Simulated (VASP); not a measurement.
# La7Si16 (a cell with a defect) in VASP: single point with PBE

Aim: the single point of La7Si16 (a cell with a defect) with PBE.

All numbers are computed with VASP 6.6.1; they aren't measurements. Logs are shortened: lines on timing, memory, paths and dates and some standing lists are left out, and cuts for length are marked.

### 1 The cell of the first run

The cell holds a defect, 23 atoms: a = 8.557 Å, b = 8.557 Å, c = 7.507 Å, α = 73.44°, β = 73.44°, γ = 90.00°.

### 2 Single point, PBE

Contents of INCAR:

```
PREC     = Accurate       # precision mode
ENCUT    = 400            # plane-wave cutoff, eV
EDIFF    = 1E-6           # SCF threshold, eV
ISMEAR   = 0              # smearing method
SIGMA    = 0.1            # smearing width, eV
LREAL    = F              # projectors in reciprocal space
LASPH    = T              # aspherical terms in the spheres
NELM     = 200            # most SCF steps
ALGO     = Normal         # electronic algorithm
ISIF     = 2              # what is computed and relaxed
LWAVE    = F              # write WAVECAR
LCHARG   = F              # write CHGCAR
GGA      = PE             # functional
NBANDS   = 88             # bands
GGA_COMPAT= F            
LMAXMIX  = 6              # l up to which the mixer works
```

Contents of KPOINTS:

```
Automatic mesh
0
Gamma
  2 2 2
```

Contents of POSCAR:

```
La7Si16
1.0
    0.0000000000      8.5568800000      0.0000000000
    8.5568800000      0.0000000000      0.0000000000
    2.1392200000      2.1392200000     -6.8708890000
Si La
16 7
Direct
    0.2058408107      0.2091394429      0.1685866269
    0.0835343655      0.3396932692      0.6689987278
    0.1614998416      0.4173679851      0.3310871417
    0.2918598286      0.2950224299      0.8313845559
    0.2014644375      0.7074395125      0.1704018214
    0.0828785840      0.8206559047      0.6726694319
    0.1677964932      0.9170326634      0.3336246591
    0.2912970401      0.7912817308      0.8324764088
    0.7095618281      0.2096702788      0.1674898256
    0.5838966069      0.3331552151      0.6662450812
    0.6807511696      0.4181118665      0.3271860454
    0.7934900603      0.2992552457      0.8295578636
    0.7097236404      0.7079289442      0.1686853040
    0.5823303196      0.8330045139      0.6705506376
    0.6680360282      0.9186520238      0.3294391745
    0.7930554247      0.7911058824      0.8312912638
    0.0007373761     -0.0000684083      0.0001277855
    0.3745241743      0.1264608615      0.4999619409
   -0.1247390541      0.1269298953      0.4973261830
    0.3740906567      0.6257438293      0.5025860555
    0.5009339640     -0.0000522599      0.0000716065
    0.5010300961      0.5001998870     -0.0001848378
    0.8743711105      0.6265888580      0.5000408244
```

Potentials or basis: VASP PAW PBE potentials, release 64 (Si, La).

On the command line:

```bash
$ cat potpaw_PBE.64/Si/POTCAR potpaw_PBE.64/La/POTCAR > POTCAR
$ mpirun -np 1 vasp_std > vasp.out
```

OUTCAR:

```text
PREC = Accurate
   ENCUT = 400
   EDIFF = 1E-6
   ISMEAR = 0
   LREAL = F
   LASPH = T
   NELM = 200
   ISIF = 2
   GGA = PE

 ion  position               nearest neighbor table
   1  0.206  0.209  0.169-   4 2.32   3 2.40   7 2.43  19 3.10  18 3.13  17 3.23  22 3.25  21 3.26

   2  0.084  0.340  0.669-   3 2.32   4 2.40  12 2.41  17 3.16  20 3.20  23 3.22  18 3.26  19 3.29

   3  0.161  0.417  0.331-   2 2.32   1 2.40   5 2.41  22 3.16  19 3.20  23 3.22  18 3.26  20 3.28

   4  0.292  0.295  0.831-   1 2.32   2 2.40  10 2.43  20 3.10  18 3.13  22 3.23  17 3.25  21 3.26

   5  0.201  0.707  0.170-   8 2.32   3 2.41   7 2.42  23 3.08  20 3.16  17 3.21  21 3.28  22 3.28

   6  0.083  0.821  0.673-   7 2.33   8 2.39  16 2.40  20 3.17  17 3.17  23 3.19  18 3.31  19 3.34
[... 21 lines left out ...]
  17  0.001  1.000  0.000-  15 3.12   7 3.14   2 3.16   6 3.17   5 3.21   1 3.23  13 3.23   8 3.23
                             9 3.24  16 3.25   4 3.25  12 3.28
  18  0.375  0.126  0.500-   4 3.13   1 3.13   9 3.14   8 3.14  10 3.23   7 3.23  14 3.25  15 3.25
                             3 3.26   2 3.26   6 3.31  11 3.32
  19  0.875  0.127  0.497-   1 3.10   9 3.11  16 3.15  12 3.16  11 3.16   3 3.20  10 3.23  15 3.23
                             7 3.24  14 3.25   2 3.29   6 3.34
  20  0.374  0.626  0.503-   4 3.10   8 3.11  13 3.15   5 3.16   6 3.17   2 3.20   7 3.23  14 3.24
                            10 3.24  15 3.25   3 3.28  11 3.34
  21  0.501  1.000  0.000-  15 3.11  14 3.11   7 3.13  10 3.13  13 3.24  16 3.25   9 3.25   8 3.25
                             4 3.26   1 3.26  12 3.28   5 3.28
  22  0.501  0.500  1.000-  14 3.12  10 3.14   3 3.16  11 3.17  12 3.21   4 3.23  16 3.23   9 3.23
                             8 3.24  13 3.25   1 3.25   5 3.28
  23  0.874  0.627  0.500-   5 3.08  12 3.09  16 3.11  13 3.11  11 3.19   6 3.19   2 3.22   3 3.22
                            15 3.24  14 3.24   7 3.24  10 3.24

  LATTYP: Found a base centered monoclinic cell.
 ALAT       =    12.1012557476
 B/A-ratio  =     1.0000000000
 C/A-ratio  =     0.6203851186
 COS(beta)  =    -0.4029754946

  Lattice vectors:

 A1 = (   0.0000000000,  -8.5568800000,   0.0000000000)
 A2 = (  -8.5568800000,   0.0000000000,   0.0000000000)
 A3 = (   2.1392200000,   2.1392200000,  -6.8708890000)

Analysis of symmetry for initial positions (statically):
=====================================================================
 Subroutine PRICEL returns:
 Original cell was already a primitive cell.

 Routine SETGRP: Setting up the symmetry group for a
 base centered monoclinic supercell.

 Subroutine GETGRP returns: Found  1 space group operations
 (whereof  1 operations were pure point group operations)
 out of a pool of  4 trial point group operations.

The static configuration has the point symmetry C_1 .

Analysis of symmetry for dynamics (positions and initial velocities):
=====================================================================
 Subroutine PRICEL returns:
 Original cell was already a primitive cell.

 Routine SETGRP: Setting up the symmetry group for a
 base centered monoclinic supercell.

 Subroutine GETGRP returns: Found  1 space group operations
 (whereof  1 operations were pure point group operations)
 out of a pool of  4 trial point group operations.

The dynamic configuration has the point symmetry C_1 .

 Subroutine INISYM returns: Found  1 space group operations
 (whereof  1 operations are pure point group operations),
 and found     1 'primitive' translations

----------------------------------------------------------------------------------------

                                     Primitive cell

  volume of cell :     503.0878

  direct lattice vectors                    reciprocal lattice vectors
     0.000000000  8.556880000  0.000000000     0.000000000  0.116865026  0.036385394
     8.556880000  0.000000000  0.000000000     0.116865026  0.000000000  0.036385394
     2.139220000  2.139220000 -6.870889000     0.000000000  0.000000000 -0.145541574

  length of vectors
     8.556880000  8.556880000  7.507438982     0.122398248  0.122398248  0.145541574

  position of ions in fractional coordinates (direct lattice)
     0.205840811  0.209139443  0.168586627
     0.083534366  0.339693269  0.668998728
     0.161499842  0.417367985  0.331087142
     0.291859829  0.295022430  0.831384556
     0.201464438  0.707439513  0.170401821
     0.082878584  0.820655905  0.672669432
[... 15 lines left out ...]
     0.501030096  0.500199887  0.999815162
     0.874371111  0.626588858  0.500040824

  ion indices of the primitive-cell ions
   primitive index   ion index
                 1           1
                 2           2
                 3           3
                 4           4
                 5           5
                 6           6
[... 15 lines left out ...]
                22          22
                23          23

----------------------------------------------------------------------------------------

 KPOINTS: Automatic mesh

Automatic generation of k-mesh.
 Grid dimensions read from file:
 generate k-points for:    2    2    2

 Generating k-lattice:

  Cartesian coordinates                     Fractional coordinates (reciprocal lattice)
     0.000000000  0.058432513  0.018192697     0.500000000  0.000000000  0.000000000
     0.058432513  0.000000000  0.018192697     0.000000000  0.500000000  0.000000000
     0.000000000  0.000000000 -0.072770787     0.000000000  0.000000000  0.500000000

  Length of vectors
     0.061199124  0.061199124  0.072770787

  Shift w.r.t. Gamma in fractional coordinates (k-lattice)
     0.000000000  0.000000000  0.000000000

 Subroutine IBZKPT returns following result:
 ===========================================

 Found      8 irreducible k-points:

 Following reciprocal coordinates:
            Coordinates               Weight
  0.000000  0.000000  0.000000      1.000000
  0.500000  0.000000  0.000000      1.000000
  0.000000  0.500000  0.000000      1.000000
  0.500000  0.500000  0.000000      1.000000
  0.000000  0.000000  0.500000      1.000000
  0.500000  0.000000  0.500000      1.000000
  0.000000  0.500000  0.500000      1.000000
  0.500000  0.500000  0.500000      1.000000
   k-points           NKPTS =      8   k-points in BZ     NKDIM =      8   number of bands    NBANDS=     88
   number of dos      NEDOS =    301   number of ions     NIONS =     23
   total plane-waves  NPLWV = 156800
   dimension x,y,z NGX =    56 NGY =   56 NGZ =   50
   dimension x,y,z NGXF=   112 NGYF=  112 NGZF=  100
   ions per type =              16   7
   NGX,Y,Z   is equivalent  to a cutoff of  10.88, 10.88, 11.07 a.u.
   NGXF,Y,Z  is equivalent  to a cutoff of  21.76, 21.76, 22.14 a.u.
 SYSTEM =  unknown system
   PREC   = accura    normal or accurate (medium, high low for compatibility)
   ISTART =      0    job   : 0-new  1-cont  2-samecut
   ICHARG =      2    charge: 1-file 2-atom 10-const
   ISPIN  =      1    spin polarized calculation?
   LNONCOLLINEAR =      F non collinear calculations
   LSORBIT =      F    spin-orbit coupling
   LASPH  =      T    aspherical Exc in radial PAW
   ENCUT  =  400.0 eV  29.40 Ry    5.42 a.u.  13.95 13.95 12.24*2*pi/ulx,y,z
   NELM   =    200;   NELMIN=  2; NELMDL= -5     # of ELM steps
   EDIFF  = 0.1E-05   stopping-criterion for ELM
   LREAL  =      F    real-space projection
   EDIFFG = 0.1E-04   stopping-criterion for IOM
   NSW    =      0    number of steps for IOM
   IBRION =     -1    ionic relax: 0-MD 1-quasi-New 2-CG
   NFREE  =      0    steps in history (QN), initial steepest desc. (CG)
   ISIF   =      2    stress and relaxation
   ISYM   =      2    0-nonsym 1-usesym 2-fastsym
   POTIM  = 0.5000    time-step for ionic-motion
   TEBEG  =    0.0;   TEEND  =   0.0 temperature during run
   PSTRESS=    0.0 pullay stress
   NELECT =     141.0000    total number of electrons
   NUPDOWN=      -1.0000    fix difference up-down
   EMIN   =  10.00;   EMAX   =-10.00  energy-range for DOS
   EFERMI =   0.00;   METHOD = LEGACY
   ISMEAR =     0;   SIGMA  =   0.10  broadening in eV -4-tet -1-fermi 0-gaus
   EFERMI_NEDOS =   21; number of points for ismear=-14 and -15
   IALGO  =     38    algorithm
   IMIX   =      4    mixing-type and parameters
     AMIX     =   0.40;   BMIX     =  1.00
     AMIX_MAG =   1.60;   BMIX_MAG =  1.00
  volume/ion in A,a.u.               =      21.87       147.61
  Fermi-wavevector in a.u.,A,eV,Ry     =   1.071355  2.024567 15.616778  1.147801
  Thomas-Fermi vector in A             =   2.207092
   LORBIT       =      0    0 simple, 1 ext, 2 COOP (PROOUT), +10 PAW based schemes
   GGA     = PE    functional components
   LHFCALC =     F    Hartree Fock is set to
   AEXX    =    0.0000 exact exchange contribution
   IVDW    =     0    specifies the selected vdW correction
   LEPSILON=     F    determine dielectric tensor
   LRPA    =     F    only Hartree local field effects (RPA)
 non-spin polarized calculation
 Gauss-broadening in eV      SIGMA  =   0.10
  energy-cutoff  :      400.00
  volume of cell :      503.09
 maximum number of plane-waves:      9170
 NGX is ok and might be reduce to    56
   NGX = 27   NGY = 27   NGZ = 25

 number of electron     141.0000011 magnetization

 Free energy of the ion-electron system (eV)
  ---------------------------------------------------
  ext. energy  EPLUGINS =         0.00000000
  ---------------------------------------------------
  free energy    TOTEN  =      -133.64722470 eV

  energy without entropy =     -133.59381427  energy(sigma->0) =     -133.62051948

 E-fermi :   8.3579     XC(G=0): -10.1287

 val. band max:        8.3162657490   @ k =   0.5000   0.0000   0.0000
 cond. band min:       8.3755891043   @ k =   0.5000   0.5000   0.0000
 fundamental gap:      0.0593233552
 Fermi energy:         8.3579134781

 k-point     1 :       0.0000    0.0000    0.0000
  band No.  band energies     occupation
      1     -24.1210      2.00000
      2     -24.1053      2.00000
      3     -24.0805      2.00000
      4     -24.0614      2.00000
      5     -24.0460      2.00000
      6     -24.0446      2.00000
[... 669 lines left out ...]
     81       9.8175      0.00000
     82       9.8279      0.00000
 [bands above 82 left out]

------------------------ aborting loop because EDIFF is reached ----------------------------------------

  FORCE on cell =-STRESS in cart. coord.  units (eV):
  Direction    XX          YY          ZZ          XY          YZ          ZX
  --------------------------------------------------------------------------------------
  -------------------------------------------------------------------------------------
  Total        3.9238741      3.9170306      7.3988166      0.0447386     -0.2538794     -0.2747498
  in kB       12.4963113     12.4745167     23.5629156      0.1424784     -0.8085264     -0.8749920
  external PRESSURE =      16.1779145 kB  Pullay stress =       0.0000000 kB

 VOLUME and BASIS-vectors are now :
 -----------------------------------------------------------------------------
  energy-cutoff  :      400.00
  volume of cell :      503.09
      direct lattice vectors                 reciprocal lattice vectors
     0.000000000  8.556880000  0.000000000     0.000000000  0.116865026  0.036385394
     8.556880000  0.000000000  0.000000000     0.116865026  0.000000000  0.036385394
     2.139220000  2.139220000 -6.870889000     0.000000000  0.000000000 -0.145541574

 POSITION                                       TOTAL-FORCE (eV/Angst)
 -----------------------------------------------------------------------------------
      2.15023      2.12200     -1.15834        -0.000345      0.001406      0.004465
      4.33785      2.14593     -4.59662        -0.000200     -0.000205      0.002443
      4.27964      2.09020     -2.27486         0.001661     -0.000926     -0.001691
      4.30299      4.27592     -5.71235        -0.000901     -0.001401     -0.003467
      6.41800      2.08843     -1.17081        -0.004300      0.001918      0.003225
      8.46124      2.14817     -4.62184        -0.003135     -0.000792      0.002317
[... 15 lines left out ...]
      6.41898      6.42608     -6.86962         0.002081      0.000110     -0.002952
      6.43134      8.55159     -3.43572        -0.001847      0.001180      0.001088
 -----------------------------------------------------------------------------------
    total drift:                                0.002386      0.007633     -0.000215

  FREE ENERGIE OF THE ION-ELECTRON SYSTEM (eV)
  ---------------------------------------------------
  free  energy   TOTEN  =      -133.6472246967 eV

  energy  without entropy=     -133.5938142670  energy(sigma->0) =     -133.62051948
```

Wall time 18 min (1 thread of Intel Xeon 8259CL, shared host); peak memory 0.48 GiB.

What came out:

```yaml
Free_energy: -133.6472 eV
Pressure: 1.6 GPa
Largest_force: 0.007 eV/Å
Band_gap_on_the_k_mesh: zero (an odd number of electrons rules out a gap without spin polarisation)
```

Forces in eV/Å, atoms in the order of the input:
```
Si   0.000  0.001  0.004
Si   0.000  0.000  0.002
Si   0.002 -0.001 -0.002
Si  -0.001 -0.001 -0.003
Si  -0.004  0.002  0.003
Si  -0.003 -0.001  0.002
Si   0.003  0.001 -0.006
Si   0.000 -0.001 -0.003
Si   0.000  0.001  0.004
Si   0.001 -0.002  0.003
Si   0.001 -0.001 -0.002
Si   0.000  0.002 -0.003
Si   0.000  0.001  0.002
Si   0.001 -0.002  0.002
Si   0.001 -0.002 -0.003
Si   0.000  0.000 -0.002
La   0.003  0.002  0.003
La  -0.002  0.001 -0.002
La  -0.001 -0.002 -0.005
La   0.000 -0.002  0.002
La   0.000  0.002  0.004
La   0.002  0.000 -0.003
La  -0.002  0.001  0.001
```

Caveat: the k points lie up to 0.46 Å⁻¹ apart, too coarse for converged energies and pressures of a metal; spin-orbit coupling is left out, which moves the levels of the heavy elements; an odd number of electrons without spin polarisation forces a metal; a magnetic or distorted state may lie lower.

The gap in the log of VASP goes by the Fermi energy; the results here count the filled bands.